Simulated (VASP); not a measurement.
## B2C: relaxation of cell and atoms with PBE

Crystal: B2C.

```
B C
1.0
    -1.39738    1.39738    6.22228
     1.39738   -1.39738    6.22228
     1.39738    1.39738   -6.22228
B C
4 2
Direct
  0.41670 0.91670 0.50000
  0.08330 0.58330 0.50000
  0.33330 0.33330 0.00000
  0.66670 0.66670 0.00000
  0.00000 0.00000 0.00000
  0.75000 0.25000 0.50000
```

```yaml
Program: VASP 6.6.1
Task: relaxation of cell and atoms
Functional: PBE
Potentials_or_basis: VASP PAW PBE potentials, release 64 (B, C)
Cutoff: 600 eV
k_mesh: 8 × 8 × 8
Occupations: gaussian, width 0.2 eV
Spin: no spin polarisation
Dipole_correction: no
Further_INCAR_settings: ALGO = Normal; EDIFF = 1e-06; IBRION = 2; EDIFFG = -0.08; NSW = 36; ISIF = 3
```

```json
{"Relaxed volume": "7.35 Å³/atom", "Relaxed cell": "a = 6.188 Å, b = 6.188 Å, c = 6.188 Å, α = 154.42°, β = 154.42°, γ = 36.49°", "Space group after relaxing (to 0.1 Å)": "I4_1/amd (No. 141)", "Energy gained by relaxing": "432.9 meV/atom", "Ionic steps": "7", "Pressure after relaxing": "0.0 GPa", "Band gap on the k mesh": "zero (bands 10 and 11 overlap by 5.71 eV)"}
```

Stress tensor (GPa, compression positive):
```
-0.18  0.00  0.00
 0.00 -0.18  0.00
 0.00  0.00  0.40
```

Step by step:
| step | energy change (eV) | largest force (eV/Å) | pressure (GPa) | volume (Å³) |
| --- | --- | --- | --- | --- |
| 1 | 0.0000 | 3.6690 | -21.81 | 48.60 |
| 2 | -2.3286 | 1.1929 | 15.81 | 41.25 |
| 3 | -2.3307 | 0.9409 | 18.33 | 40.97 |
| 4 | -2.4952 | 1.1308 | 2.27 | 44.27 |
| 5 | -2.5613 | 0.4810 | 7.41 | 43.05 |
| 6 | -2.5744 | 0.3651 | -5.44 | 45.00 |
| 7 | -2.5972 | 0.0016 | 0.01 | 44.12 |

Final structure:
```xyz
6
Lattice="-1.3699 1.3699 5.8771 1.3699 -1.3699 5.8771 1.3699 1.3699 -5.8771" Properties=species:S:1:pos:R:3 pbc="T T T"
B     1.3699    0.0000    5.1147
B     1.3699    0.0000    0.7625
B     0.0000    0.0000    3.7011
B     0.0000    0.0000    8.0532
C     0.0000    0.0000    0.0000
C     0.0000    1.3699    2.9386
```

Levels at points of the mesh, in eV from the Fermi level:
```tsv
k point	band 8	band 9	band 10	band 11	band 12	band 13
(0.00, 0.00, 0.00)	-3.04	-2.55	3.42	4.55	4.55	5.45
(0.50, 0.00, 0.00)	-1.98	-1.88	-0.50	1.04	3.42	8.32
(0.50, 0.50, 0.00)	-4.16	-3.86	-3.86	-1.74	-1.74	5.23
(0.50, 0.50, 0.50)	-2.50	1.39	1.39	3.74	3.74	5.95
```

Run time: 25 min on 1 thread of AMD EPYC 7R43 64-Core Processor (Zen 3), with other jobs on the host, peak memory 0.35 GiB.
